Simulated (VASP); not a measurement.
# WS2 (P2_1/m) in VASP: a series of runs

Runs on WS2. Level: PBE. Tasks: single point.

Program: VASP 6.6.1. These are calculated values, not measurements. Logs are shortened: lines on timing, memory, paths and dates and some standing lists are left out, and cuts for length are marked.

**1. The cell of the first run**

It takes space group P2_1/m (No. 11, monoclinic). The conventional cell has a = 3.188 Å, b = 14.775 Å, c = 3.188 Å, α = 90.00°, β = 120.00°, γ = 90.00°. W (site symmetry m) has 6 S at 2.42 Å and 6 W at 3.19 Å within 3.2 Å. S (site symmetry 1) has 3 W at 2.42 Å and 7 S at 3.14 to 3.19 Å within 3.2 Å.

**2. Single point, PBE**

INCAR reads:

```
ALGO = Normal
EDIFF = 1E-7
ENCUT = 520
GGA = PE
ISIF = 2
ISMEAR = 0
LASPH = T
LCHARG = T
LELF = T
LREAL = F
LVHAR = T
LWAVE = F
NBANDS = 35
NELM = 80
PREC = Accurate
SIGMA = 0.05
```

KPOINTS reads:

```
k-points
0
Gamma
  12 12 2
```

POSCAR reads:

```
WS2
1.0
    3.1877810946      0.0000000000      0.0000000000
   -1.5938905473      2.7606994096      0.0000000000
    0.0000000000      0.0000000000     14.7749679767
W S
2 4
Direct
    0.2078542028      0.6666666667      0.2500000000
    0.7921457972      0.3333333333      0.7500000000
    0.4587994604      0.6666666667      0.6436696682
    0.5412005396      0.3333333333      0.1436696682
    0.4587994604      0.6666666667      0.8563303318
    0.5412005396      0.3333333333      0.3563303318
```

Potentials or basis: VASP PAW PBE potentials, release 64 (W_sv, S).

On the command line:

```
> cat potpaw_PBE.64/W_sv/POTCAR potpaw_PBE.64/S/POTCAR > POTCAR
> mpirun -np 1 vasp_std > vasp.out
```

OUTCAR:

```text
EDIFF = 1E-7
   ENCUT = 520
   GGA = PE
   ISIF = 2
   ISMEAR = 0
   LASPH = T
   LREAL = F
   NELM = 80
   PREC = Accurate

 ion  position               nearest neighbor table
   1  0.208  0.667  0.250-   4 2.42   6 2.42   4 2.42   6 2.42   4 2.42   6 2.42
   2  0.792  0.333  0.750-   3 2.42   5 2.42   3 2.42   5 2.42   3 2.42   5 2.42
   3  0.459  0.667  0.644-   2 2.42   2 2.42   2 2.42
   4  0.541  0.333  0.144-   1 2.42   1 2.42   1 2.42
   5  0.459  0.667  0.856-   2 2.42   2 2.42   2 2.42
   6  0.541  0.333  0.356-   1 2.42   1 2.42   1 2.42

  LATTYP: Found a hexagonal cell.
 ALAT       =     3.1877810946
 C/A-ratio  =     4.6348753375

  Lattice vectors:

 A1 = (   3.1877810946,   0.0000000000,   0.0000000000)
 A2 = (  -1.5938905473,   2.7606994096,   0.0000000000)
 A3 = (   0.0000000000,   0.0000000000,  14.7749679767)

Analysis of symmetry for initial positions (statically):
=====================================================================
 Subroutine PRICEL returns:
 Original cell was already a primitive cell.

 Routine SETGRP: Setting up the symmetry group for a
 hexagonal supercell.

 Subroutine GETGRP returns: Found  4 space group operations
 (whereof  2 operations were pure point group operations)
 out of a pool of 24 trial point group operations.

The static configuration has the point symmetry S_2 .
 The point group associated with its full space group is C_2h.

Analysis of symmetry for dynamics (positions and initial velocities):
=====================================================================
 Subroutine PRICEL returns:
 Original cell was already a primitive cell.

 Routine SETGRP: Setting up the symmetry group for a
 hexagonal supercell.

 Subroutine GETGRP returns: Found  4 space group operations
 (whereof  2 operations were pure point group operations)
 out of a pool of 24 trial point group operations.

The dynamic configuration has the point symmetry S_2 .
 The point group associated with its full space group is C_2h.

 Subroutine INISYM returns: Found  4 space group operations
 (whereof  2 operations are pure point group operations),
 and found     1 'primitive' translations

----------------------------------------------------------------------------------------

                                     Primitive cell
[... 98 lines left out ...]
   NELM   =     80;   NELMIN=  2; NELMDL= -5     # of ELM steps
   EDIFF  = 0.1E-06   stopping-criterion for ELM
   LREAL  =      F    real-space projection
   EDIFFG = 0.1E-05   stopping-criterion for IOM
   NSW    =      0    number of steps for IOM
   IBRION =     -1    ionic relax: 0-MD 1-quasi-New 2-CG
   NFREE  =      0    steps in history (QN), initial steepest desc. (CG)
   ISIF   =      2    stress and relaxation
   ISYM   =      2    0-nonsym 1-usesym 2-fastsym
   POTIM  = 0.5000    time-step for ionic-motion
   TEBEG  =    0.0;   TEEND  =   0.0 temperature during run
   PSTRESS=    0.0 pullay stress
   NELECT =      52.0000    total number of electrons
   NUPDOWN=      -1.0000    fix difference up-down
   EMIN   =  10.00;   EMAX   =-10.00  energy-range for DOS
   EFERMI =   0.00;   METHOD = LEGACY
   ISMEAR =     0;   SIGMA  =   0.05  broadening in eV -4-tet -1-fermi 0-gaus
   EFERMI_NEDOS =   21; number of points for ismear=-14 and -15
   IALGO  =     38    algorithm
   IMIX   =      4    mixing-type and parameters
     AMIX     =   0.40;   BMIX     =  1.00
     AMIX_MAG =   1.60;   BMIX_MAG =  1.00
  volume/ion in A,a.u.               =      21.67       146.24
  Fermi-wavevector in a.u.,A,eV,Ry     =   1.206140  2.279275 19.793413  1.454775
  Thomas-Fermi vector in A             =   2.341816
   LORBIT       =      0    0 simple, 1 ext, 2 COOP (PROOUT), +10 PAW based schemes
   GGA     = PE    functional components
   LHFCALC =     F    Hartree Fock is set to
   AEXX    =    0.0000 exact exchange contribution
   IVDW    =     0    specifies the selected vdW correction
   LEPSILON=     F    determine dielectric tensor
   LRPA    =     F    only Hartree local field effects (RPA)
 non-spin polarized calculation
 Gauss-broadening in eV      SIGMA  =   0.05
  energy-cutoff  :      520.00
  volume of cell :      130.03
 maximum number of plane-waves:      3524
   NGX = 11   NGY = 11   NGZ = 55

 number of electron      52.0000004 magnetization

 Free energy of the ion-electron system (eV)
  ---------------------------------------------------
  ext. energy  EPLUGINS =         0.00000000
  ---------------------------------------------------
  free energy    TOTEN  =       -47.36246426 eV

  energy without entropy =      -47.36246426  energy(sigma->0) =      -47.36246426

 E-fermi :   5.1225     XC(G=0):  -9.5382

 val. band max:        4.7607597525   @ k =   0.0000   0.0000   0.0000
 cond. band min:       6.3884903138   @ k =   0.3333   0.3333   0.0000
 fundamental gap:      1.6277305613
 Fermi energy:         5.1225055052

 k-point     1 :       0.0000    0.0000    0.0000
  band No.  band energies     occupation
      1     -69.4656      2.00000
      2     -69.4656      2.00000
      3     -33.6938      2.00000
      4     -33.6938      2.00000
      5     -33.5497      2.00000
      6     -33.5497      2.00000
[... 901 lines left out ...]
     34       8.6258      0.00000
     35      11.3681      0.00000

 [... further k-points ...]

------------------------ aborting loop because EDIFF is reached ----------------------------------------

  FORCE on cell =-STRESS in cart. coord.  units (eV):
  Direction    XX          YY          ZZ          XY          YZ          ZX
  --------------------------------------------------------------------------------------
  -------------------------------------------------------------------------------------
  Total       -0.0267384     -0.0221045      0.0052481     -0.0003242      0.0000000      0.0000000
  in kB       -0.3294664     -0.2723688      0.0646664     -0.0039953      0.0000000      0.0000000
  external PRESSURE =      -0.1790563 kB  Pullay stress =       0.0000000 kB

 VOLUME and BASIS-vectors are now :
 -----------------------------------------------------------------------------
  energy-cutoff  :      520.00
  volume of cell :      130.03
      direct lattice vectors                 reciprocal lattice vectors
     3.187781095  0.000000000  0.000000000     0.313697826  0.181113524  0.000000000
    -1.593890547  2.760699410  0.000000000     0.000000000  0.362227049  0.000000000
     0.000000000  0.000000000 14.774967977     0.000000000  0.000000000  0.067682042

 POSITION                                       TOTAL-FORCE (eV/Angst)
 -----------------------------------------------------------------------------------
     -0.40000      1.84047      3.69374         0.002484     -0.000784     -0.000000
      1.99389      0.92023     11.08123        -0.002484      0.000784      0.000000
      0.39996      1.84047      9.51020        -0.000164      0.000308     -0.001981
      1.19393      0.92023      2.12271         0.000164     -0.000308     -0.001981
      0.39996      1.84047     12.65225        -0.000164      0.000308      0.001981
      1.19393      0.92023      5.26477         0.000164     -0.000308      0.001981
 -----------------------------------------------------------------------------------
    total drift:                               -0.000000     -0.000000     -0.000000

  FREE ENERGIE OF THE ION-ELECTRON SYSTEM (eV)
  ---------------------------------------------------
  free  energy   TOTEN  =       -47.3624642612 eV

  energy  without entropy=      -47.3624642612  energy(sigma->0) =      -47.36246426
```

OSZICAR:

```text
N       E                     dE             d eps       ncg     rms          rms(c)
DAV:   1     0.508343075117E+03    0.50834E+03   -0.28304E+04 11520   0.143E+03
DAV:   2    -0.179175372868E+02   -0.52626E+03   -0.50884E+03 12398   0.390E+02
DAV:   3    -0.493476825344E+02   -0.31430E+02   -0.30974E+02 13081   0.919E+01
DAV:   4    -0.501659519896E+02   -0.81827E+00   -0.81472E+00 12754   0.155E+01
DAV:   5    -0.501875437675E+02   -0.21592E-01   -0.21580E-01 12743   0.266E+00    0.367E+01
DAV:   6    -0.477389090775E+02    0.24486E+01   -0.89133E+00 11978   0.197E+01    0.157E+01
DAV:   7    -0.474975704991E+02    0.24134E+00   -0.25081E+00 11843   0.837E+00    0.656E+00
DAV:   8    -0.473626629054E+02    0.13491E+00   -0.37006E-01 12082   0.419E+00    0.182E+00
DAV:   9    -0.473644243400E+02   -0.17614E-02   -0.45788E-02 12355   0.110E+00    0.101E+00
DAV:  10    -0.473627681901E+02    0.16561E-02   -0.19753E-02 12120   0.898E-01    0.296E-01
DAV:  11    -0.473623873966E+02    0.38079E-03   -0.29480E-03 11107   0.317E-01    0.153E-01
DAV:  12    -0.473624024031E+02   -0.15006E-04   -0.17966E-04 13053   0.655E-02    0.423E-02
DAV:  13    -0.473624575986E+02   -0.55196E-04   -0.55318E-05 10924   0.406E-02    0.451E-02
DAV:  14    -0.473624628825E+02   -0.52839E-05   -0.20295E-05 11633   0.245E-02    0.166E-02
DAV:  15    -0.473624640445E+02   -0.11620E-05   -0.41240E-06 11611   0.127E-02    0.354E-03
DAV:  16    -0.473624642533E+02   -0.20879E-06   -0.46031E-07 11045   0.319E-03    0.378E-03
DAV:  17    -0.473624642612E+02   -0.79217E-08   -0.53047E-08  6502   0.144E-03
   1 F= -.47362464E+02 E0= -.47362464E+02  d E =-.181257E-26
```

stdout:

```text
POSCAR found type information on POSCAR W S
 POSCAR found :  2 types and       6 ions
 scaLAPACK will be used
 LDA part: xc-table for (Slater+PW92), standard interpolation
 POSCAR, INCAR and KPOINTS ok, starting setup
 FFT: planning ... GRIDC
 FFT: planning ... GRID_SOFT
 FFT: planning ... GRID
 WAVECAR not read
 entering main loop
```

It took 5.1 min on 1 thread of Intel Xeon 6975P-C (Granite Rapids), shared host; peak memory 0.62 GiB.

What came out:

| Item | Value |
| --- | --- |
| Free energy | -47.3625 eV |
| Pressure | 0.0 GPa |
| Band gap on the k mesh | 1.63 eV (least direct gap 1.80 eV) |

Forces in eV/Å, atoms in the order of the input:
```
W    0.002 -0.001  0.000
W   -0.002  0.001  0.000
S    0.000  0.000 -0.002
S    0.000  0.000 -0.002
S    0.000  0.000  0.002
S    0.000  0.000  0.002
```

Levels at points of the mesh, in eV from the valence-band top:
```tsv
k point	band 24	band 25	band 26	band 27	band 28	band 29
(0.00, 0.00, 0.00)	-1.80	-0.43	0.00	2.68	2.68	2.69
(0.50, 0.00, 0.00)	-1.46	-1.14	-1.08	2.65	2.65	3.05
(0.00, 0.50, 0.00)	-1.46	-1.11	-1.11	2.65	2.65	3.06
(0.50, 0.50, 0.00)	-1.46	-1.15	-1.07	2.65	2.65	3.09
(0.00, 0.00, 0.50)	-1.80	-0.19	-0.19	2.68	2.68	2.69
(0.50, 0.00, 0.50)	-1.46	-1.11	-1.11	2.65	2.65	3.09
(0.00, 0.50, 0.50)	-1.46	-1.11	-1.11	2.65	2.65	3.10
(0.50, 0.50, 0.50)	-1.46	-1.11	-1.11	2.65	2.65	3.09
```

Caveat: spin-orbit coupling is left out, which moves the levels of the heavy elements; this functional lacks dispersion, which binds layers or chains, so the pressure and a relaxed spacing across them are unreliable. A k mesh can miss the band edges.

(Continued in part 2 of 2.)
